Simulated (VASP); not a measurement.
Input of a VASP 6.6.1 run:

The input INCAR:

```
PREC = Accurate
ENCUT = 600
EDIFF = 1E-6
ISMEAR = 0
SIGMA = 0.05
LREAL = F
LASPH = T
NELM = 100
ALGO = Normal
ISIF = 4
LWAVE = F
LCHARG = F
GGA = PS
IBRION = 2
NSW = 60
EDIFFG = -0.01
```

KPOINTS

```
regular mesh
0
Gamma
  6 6 4
```

Contents of POSCAR:

```
Ac2TeO2
1.0
    4.2465189382      0.0000000000      0.0000000000
   -2.1232594691      3.6775932781      0.0000000000
    0.0000000000      0.0000000000      7.7505143739
Ac O Te
2 2 1
Direct
    0.3333333333      0.6666666667      0.2992101394
    0.6666666667      0.3333333333      0.7007898606
    0.3333333333      0.6666666667      0.6172551272
    0.6666666667      0.3333333333      0.3827448728
    0.0000000000      0.0000000000      0.0000000000
```

Potentials or basis: VASP PAW PBE potentials, release 64 (Ac, O, Te).

Launch:

```sh
$ cat potpaw_PBE.64/Ac/POTCAR potpaw_PBE.64/O/POTCAR potpaw_PBE.64/Te/POTCAR > POTCAR
$ mpirun -np 1 vasp_std > vasp.out
```

Problem. Predict the band gap on the k mesh.

Solution. 1.07 eV (least direct gap 1.18 eV).

Forces in eV/Å, atoms in the order of the input:
```
Ac   0.000  0.000  0.001
Ac   0.000  0.000 -0.001
O    0.000  0.000  0.004
O    0.000  0.000 -0.004
Te   0.000  0.000  0.000
```

Caveat: the PAW data sets were made with another functional, which shifts forces and pressure a little; spin-orbit coupling is left out, which moves the levels of the heavy elements. A k mesh can miss the band edges.

Run time: the PBEsol cell relaxation behind this (5 atoms in its input) took 2.1 min of wall time on one MPI rank of Intel Xeon Platinum 8488C (Sapphire Rapids). The host was shared, so the time is rough.
